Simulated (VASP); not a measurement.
Wanted: the native input for a VASP 6.6.1 run.

```yaml
Task: single point
Functional: PBEsol
Potentials_or_basis: VASP PAW PBE potentials, release 64 (Hf_pv, C)
Cutoff: 520 eV
k_mesh: 15 × 15 × 15
Occupations: fermi-dirac, width 0.05 eV
Spin: no spin polarisation
Dipole_correction: no
Further_INCAR_settings: ALGO = Normal; EDIFF = 1e-06; NBANDS = 14
```

The structure of HfC lies in POSCAR:

```
HfC
1.0
    0.0000000000      2.3250000000      2.3715000000
    2.3250000000      0.0000000000      2.3715000000
    2.3250000000      2.3250000000      0.0000000000
Hf C
1 1
Direct
    0.5000000000      0.5000000000      0.5000000000
    0.0000000000      0.0000000000      0.0000000000
```

This cell differs from its parent crystal: zz strain of +2 %.

The input as run:

INCAR

```
SYSTEM = HfC
PREC     = Accurate       ! precision mode
ENCUT    = 520            ! plane-wave cutoff, eV
EDIFF    = 1E-6           ! SCF threshold, eV
ISMEAR   = -1             ! smearing method
SIGMA    = 0.05           ! smearing width, eV
LREAL    = .False.        ! projectors in reciprocal space
LASPH    = .True.         ! aspherical terms in the spheres
NELM     = 100            ! most SCF steps
ALGO     = Normal         ! electronic algorithm
ISIF     = 2              ! what is computed and relaxed
LWAVE    = .False.        ! write WAVECAR
LCHARG   = .True.         ! write CHGCAR
GGA      = PS             ! functional
LELF     = .True.         ! ELF
LVHAR    = .True.       
NBANDS   = 14             ! bands
```

KPOINTS

```
Automatic mesh
0
Gamma
  15 15 15
  0 0 0
```

Potentials or basis: VASP PAW PBE potentials, release 64 (Hf_pv, C).

Command:

```console
$ cat potpaw_PBE.64/Hf_pv/POTCAR potpaw_PBE.64/C/POTCAR > POTCAR
$ mpirun -np 1 vasp_std > vasp.out
```

It gave:

- Pressure: -11.1 GPa
- Band gap on the k mesh: zero (bands 7 and 8 overlap by 1.50 eV)

Caveat: the cell differs from its parent crystal (zz strain of +2 %); the stress differs along the axes, from -16 to -9 GPa; the PAW data sets were made with another functional, which shifts forces and pressure a little; spin-orbit coupling is left out, which moves the levels of the heavy elements.

It took 79 s on 1 thread of AMD EPYC 7R13 Processor (Zen 3) (shared host), peak memory 0.21 GiB.
